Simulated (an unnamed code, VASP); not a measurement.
**One calculation of Ca2TaO3, two programs**

```
CELL_PARAMETERS angstrom
4.02029 0.00000 0.00000
-2.01014 3.48167 0.00000
0.00000 0.00000 7.32573
ATOMIC_POSITIONS crystal
Ca 0.00000 0.00000 0.20776
Ca 0.00000 0.00000 0.79224
Ta 0.00000 0.00000 0.50000
O 0.00000 0.00000 0.00000
O 0.33333 0.66667 0.00000
O 0.66667 0.33333 0.00000
```

Alike in both runs: task single point; functional PBE; k mesh 6 × 6 × 4; occupations gaussian, width 0.1 eV; no spin polarisation.

```csv
,VASP,unnamed code
version,VASP 6.6.1,unnamed code
potentials or method,"VASP PAW PBE potentials, release 64 (Ca_sv, Ta_sv_GW, O)","scalar-relativistic, plane waves, PAW"
plane-wave cutoff (eV),700,420
valence electrons in the cell,51,51
```

|  | VASP | unnamed code | unnamed code less VASP |
| --- | --- | --- | --- |
| gap on the k mesh at the Fermi level (eV) | none | none | - |
| rms of the force components (eV/Å) | 3.555 | 3.058 | -0.4973 |

Atom by atom the forces differ by 0.497 eV/Å (rms over components). A gap of «none» marks a metal or a gap that the smearing closes. The functional is the same, so the differences come from potentials, cutoffs and numerics.

Spin-orbit coupling is off throughout.

Cost of the runs:

- unnamed code: 4 s of wall time on 1 thread of an Intel Xeon at 2.7 GHz, started by `dft run input.yaml --threads 1 --pin off --max-ram 2560MiB --backend cpu --events-out ev --progress --plain --runs-dir out`.

Each run was timed once on a shared host, so it is rough. A time includes anything else that the run computed. The unnamed code was a development build.
